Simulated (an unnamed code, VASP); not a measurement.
CsI in VASP and in the unnamed code

```xyz
2
Lattice="0.0000 3.9273 3.9273 3.9273 0.0000 3.9273 3.9273 3.9273 0.0000" Properties=species:S:1:pos:R:3 pbc="T T T"
Cs    0.0000    0.0000    0.0000
I     3.9273    3.9273    3.9273
```

Alike in both runs: functional PBE; k mesh 6 × 6 × 6; occupations gaussian, width 0.02 eV; no spin polarisation.

The unnamed code relaxed the structure, and its values are those at the end. VASP's run is a single point on that final structure, the one shown.

|  | VASP | unnamed code |
| --- | --- | --- |
| version | VASP 6.6.1 | unnamed code |
| potentials or method | VASP PAW PBE potentials, release 64 (Cs_sv, I), cutoff 500 eV | scalar-relativistic, plane waves, PAW |
| valence electrons in the cell | 16 | 26 |

The unnamed code gave:

```
gap on the k mesh at the Fermi level (eV) : 3.87
least direct gap on the mesh (eV)         : 3.87
pressure (GPa)                            : 0.0
```

**Question.** Which values does VASP return?

**Answer.** gap on the k mesh at the Fermi level (eV): 3.86; least direct gap on the mesh (eV): 3.86; pressure (GPa): 0.0.

VASP's potentials hold 16 valence electrons a cell and the unnamed code's 26, so a difference there can come from the potentials and not from the codes.

Neither program's run includes spin-orbit coupling.

Run times:

|  | VASP | unnamed code |
| --- | --- | --- |
| wall time | not given | 5.4 s |
| run on | 1 core | 1 thread |
| processor | AMD EPYC 7R43 (Zen 3) | Intel Xeon 6975P-C (Granite Rapids) |
| launch command | `mpirun -np 1 vasp_std > vasp.out` | `dft run input.yaml --threads 1 --pin off --max-ram 2048MiB --backend cpu --events-out ev --progress --plain --runs-dir out` |

Each run was timed once on a shared host, so it is rough. The unnamed code's time covers its whole relaxation, of 4 steps. The unnamed code was a development build. These times show the scale of the cost.
